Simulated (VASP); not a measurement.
# CoO (F-43m) in VASP: notebook, part 2 of 2

VASP 6.6.1. The steps go on from the part before.

### 3 Single point, PBE, collinear spin, ferromagnetic start

This run uses another cell than the first one, of 12.10 Å³/atom.

Contents of INCAR:

```
ALGO = Normal ; EDIFF = 1E-6
ENCUT = 1340 ; GGA = PE
GGA_COMPAT = F ; ISIF = 2
ISMEAR = -1 ; ISPIN = 2
LASPH = T ; LCHARG = T
LELF = T ; LMAXMIX = 4
LORBIT = 11 ; LREAL = F
LVHAR = T ; LWAVE = F
MAGMOM = 2 0 ; NBANDS = 22
NELM = 200 ; PREC = Accurate
SIGMA = 0.05
```

Contents of KPOINTS:

```
k-points
0
Gamma
  10 10 10
```

Contents of POSCAR:

```
CoO
1.0
    0.0000000000      2.2957989903      2.2957989903
    2.2957989903      0.0000000000      2.2957989903
    2.2957989903      2.2957989903      0.0000000000
Co O
1 1
Direct
    0.0000000000      0.0000000000      0.0000000000
    0.2500000000      0.2500000000      0.2500000000
```

Potentials or basis: VASP PAW PBE potentials, release 64 (Co_sv, O_h).

The run is started by

```sh
cat potpaw_PBE.64/Co_sv/POTCAR potpaw_PBE.64/O_h/POTCAR > POTCAR
mpirun -np 1 vasp_std > vasp.out
```

OUTCAR:

```text
EDIFF = 1E-6
   ENCUT = 1340
   GGA = PE
   ISIF = 2
   ISMEAR = -1
   ISPIN = 2
   LASPH = T
   LORBIT = 11
   LREAL = F
   NELM = 200
   PREC = Accurate

 ion  position               nearest neighbor table
   1  0.000  0.000  0.000-   2 1.99   2 1.99   2 1.99   2 1.99
   2  0.250  0.250  0.250-   1 1.99   1 1.99   1 1.99   1 1.99

  LATTYP: Found a face centered cubic cell.
 ALAT       =     4.5915979806

  Lattice vectors:

 A1 = (   0.0000000000,   2.2957989903,   2.2957989903)
 A2 = (   2.2957989903,   0.0000000000,   2.2957989903)
 A3 = (   2.2957989903,   2.2957989903,   0.0000000000)

Analysis of symmetry for initial positions (statically):
=====================================================================
 Subroutine PRICEL returns:
 Original cell was already a primitive cell.

 Routine SETGRP: Setting up the symmetry group for a
 face centered cubic supercell.

 Subroutine GETGRP returns: Found 24 space group operations
 (whereof 24 operations were pure point group operations)
[... 796 lines left out ...]
      5     -12.5755      1.00000
      6       1.9159      1.00000
[... 589 lines left out ...]
     21      32.7784      0.00000
     22      34.5338      0.00000

 [... further k-points ...]

------------------------ aborting loop because EDIFF is reached ----------------------------------------

  FORCE on cell =-STRESS in cart. coord.  units (eV):
  Direction    XX          YY          ZZ          XY          YZ          ZX
  --------------------------------------------------------------------------------------
  -------------------------------------------------------------------------------------
  Total       -1.0314940     -1.0314940     -1.0314940     -0.0000000     -0.0000000      0.0000000
  in kB      -68.2882064    -68.2882064    -68.2882064     -0.0000000     -0.0000000      0.0000000
  external PRESSURE =     -68.2882064 kB  Pullay stress =       0.0000000 kB

 VOLUME and BASIS-vectors are now :
 -----------------------------------------------------------------------------
  energy-cutoff  :     1340.00
  volume of cell :       24.20
      direct lattice vectors                 reciprocal lattice vectors
     0.000000000  2.295798990  2.295798990    -0.217789102  0.217789102  0.217789102
     2.295798990  0.000000000  2.295798990     0.217789102 -0.217789102  0.217789102
     2.295798990  2.295798990  0.000000000     0.217789102  0.217789102 -0.217789102

 POSITION                                       TOTAL-FORCE (eV/Angst)
 -----------------------------------------------------------------------------------
      0.00000      0.00000      0.00000         0.000000      0.000000      0.000000
      1.14790      1.14790      1.14790        -0.000000     -0.000000     -0.000000
 -----------------------------------------------------------------------------------
    total drift:                                0.000000      0.000000      0.000000

  FREE ENERGIE OF THE ION-ELECTRON SYSTEM (eV)
  ---------------------------------------------------
  free  energy   TOTEN  =       -13.4383126057 eV

  energy  without entropy=      -13.4248106269  energy(sigma->0) =      -13.43156162

 total charge

# of ion       s       p       d       tot
------------------------------------------
    1        2.158   6.078   6.667  14.904
    2        1.035   2.299   0.000   3.334
--------------------------------------------------
tot          3.194   8.377   6.667  18.237

 magnetization (x)

# of ion       s       p       d       tot
------------------------------------------
    1        0.013   0.021   2.401   2.435
    2        0.020   0.221   0.000   0.242
--------------------------------------------------
tot          0.033   0.242   2.401   2.677
```

OSZICAR:

```text
N       E                     dE             d eps       ncg     rms          rms(c)
DAV:   1     0.407490206683E+03    0.40749E+03   -0.20128E+04  4792   0.376E+03
DAV:   2     0.165264131105E+02   -0.39096E+03   -0.36773E+03  6246   0.925E+02
DAV:   3    -0.157897667198E+02   -0.32316E+02   -0.31186E+02  5908   0.203E+02
DAV:   4    -0.163219834933E+02   -0.53222E+00   -0.53093E+00  5310   0.244E+01
DAV:   5    -0.163368263461E+02   -0.14843E-01   -0.14841E-01  5248   0.444E+00    0.192E+01
DAV:   6    -0.159905834082E+02    0.34624E+00   -0.33298E+01  6868   0.106E+02    0.360E+01
DAV:   7    -0.134005396648E+02    0.25900E+01   -0.11094E+01  5540   0.772E+01    0.836E+00
DAV:   8    -0.134537020678E+02   -0.53162E-01   -0.76133E-01  5420   0.815E+00    0.477E+00
DAV:   9    -0.134405146185E+02    0.13187E-01   -0.17053E-01  7554   0.501E+00    0.240E+00
DAV:  10    -0.134384847209E+02    0.20299E-02   -0.54596E-02  6204   0.284E+00    0.701E-01
DAV:  11    -0.134380351677E+02    0.44955E-03   -0.10866E-02  7034   0.139E+00    0.461E-01
DAV:  12    -0.134382251235E+02   -0.18996E-03   -0.14266E-03  5078   0.471E-01    0.197E-01
DAV:  13    -0.134383012225E+02   -0.76099E-04   -0.78115E-04  6234   0.250E-01    0.496E-02
DAV:  14    -0.134383080668E+02   -0.68443E-05   -0.73580E-05  5362   0.115E-01    0.226E-02
DAV:  15    -0.134383120297E+02   -0.39629E-05   -0.15417E-05  5780   0.575E-02    0.184E-02
DAV:  16    -0.134383126057E+02   -0.57598E-06   -0.26281E-06  4486   0.198E-02
   1 F= -.13438313E+02 E0= -.13431562E+02  d E =-.135020E-01  mag=     2.9112
```

Run time: 3.2 min. Hardware: 1 thread of Intel Xeon Platinum 8488C (Sapphire Rapids), shared host; peak memory 0.38 GiB.

What came out:

```
Free energy                                           : -13.4383 eV
Pressure                                              : -6.8 GPa
Net moment                                            : 2.91 μB per cell
Site moments                                          : Co +2.44; O +0.24 μB
Valence electrons inside the program's atomic spheres : Co 14.90; O 3.33
```

Caveat: the cell stands under tension; a cell with one magnetic atom can't hold antiferromagnetic order, which such compounds often take; semilocal functionals often make such compounds metallic where correlation or magnetic order opens a gap, which also shifts bond lengths. With open d or f shells a metallic result of PBE can be an artefact of self-interaction; +U or a hybrid may open a gap.
